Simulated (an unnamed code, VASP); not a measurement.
MnO in VASP and in the unnamed code

```
CELL_PARAMETERS angstrom
2.67239 0.00000 2.67239
0.00000 2.67239 2.67239
0.00000 0.00000 5.34478
ATOMIC_POSITIONS crystal
Mn 0.00000 0.00000 0.00000
Mn 0.00000 0.00000 0.50000
O 0.50000 0.50000 0.75000
O 0.50000 0.50000 0.25000
```

Alike in both runs: task single point; functional LDA; k mesh 7 × 7 × 7; occupations gaussian, width 0.05 eV; collinear spin; Hubbard terms Mn d U = 6.0 eV.

```csv
,VASP,unnamed code
version,VASP 6.6.1,unnamed code
potentials or method,"VASP PAW LDA potentials, release 64 (Mn_sv, O)","scalar-relativistic, plane waves, PAW"
plane-wave cutoff (eV),700,420
valence electrons in the cell,42,42
```

```csv
,VASP,unnamed code,unnamed code less VASP
gap on the k mesh at the Fermi level (eV),1.02,0.79,-0.230
least direct gap on the mesh (eV),1.28,1.03,-0.250
pressure (GPa),8.5,15.0,+6.58
net moment per atom (μB),2.50,2.50,0.000
size of the moment on the site where the two differ most (μB),4.54,4.35,-0.192
```

LDA's correlation is that of Perdew and Zunger in VASP and of Perdew and Wang (1992) in the unnamed code. Site moments also hang on the region over which each program counts them. The programs project onto different local orbitals, so the same U acts differently, and such runs can settle in different states.

Cost of the runs:

|  | VASP | unnamed code |
| --- | --- | --- |
| wall time | not given | 1.5 s |
| run on | 1 core | 2 threads |
| processor | AMD EPYC 7R43 (Zen 3) | Intel Xeon 6975P-C (Granite Rapids) |
| launch command | `mpirun -np 1 vasp_std > vasp.out` | `dft run input.yaml --threads 2 --pin off --max-ram 3072MiB --backend cpu --events-out ev --progress --plain --runs-dir out` |

Each run was timed once on a shared host, so it is rough. A time includes anything else that the run computed. The unnamed code was a development build. These times show the scale of the cost.
